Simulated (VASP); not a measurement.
## SiCCl2: single point with PBE+D3(BJ)

The system is SiCCl2, a slab with vacuum.

```xyz
4
Lattice="3.3040 0.0000 0.0000 -1.6520 2.8613 0.0000 0.0000 0.0000 32.0000" Properties=species:S:1:pos:R:3 pbc="T T T"
C     0.0000    1.9076   16.2469
Si    1.6520    0.9538   15.6877
Cl    0.0000    1.9076   18.1175
Cl    1.6520    0.9538   13.6025
```

- Program: VASP 6.6.1
- Task: single point
- Functional: PBE
- Dispersion: D3(BJ)
- Potentials or basis: VASP PAW PBE potentials, release 64 (C, Si, Cl)
- Cutoff: 520 eV
- k mesh: 9 × 9 × 1
- Occupations: gaussian, width 0.02 eV
- Spin: no spin polarisation
- Dipole correction: yes
- Further INCAR settings: ALGO = Normal; EDIFF = 1e-06; NBANDS = 19; NELMDL = -8

The largest force is 0.829 eV/Å and the band gap on the k mesh is 2.20 eV. The dispersion energy per atom is -0.180 eV.

Forces on the atoms (eV/Å):
```
C    0.000  0.000  0.229
Si   0.000  0.000 -0.261
Cl   0.000  0.000 -0.796
Cl   0.000  0.000  0.829
```

Levels at points of the mesh, in eV from the valence-band top:
```csv
k point,band 7,band 8,band 9,band 10,band 11,band 12,band 13,band 14,band 15,band 16
"(0.00, 0.00, 0.00)",-2.67,-1.14,-1.14,0.00,0.00,2.20,2.96,5.16,5.59,5.59
```

Run time: 2.2 min on 1 thread of Intel Xeon 8481C (shared host), peak memory 0.49 GiB.
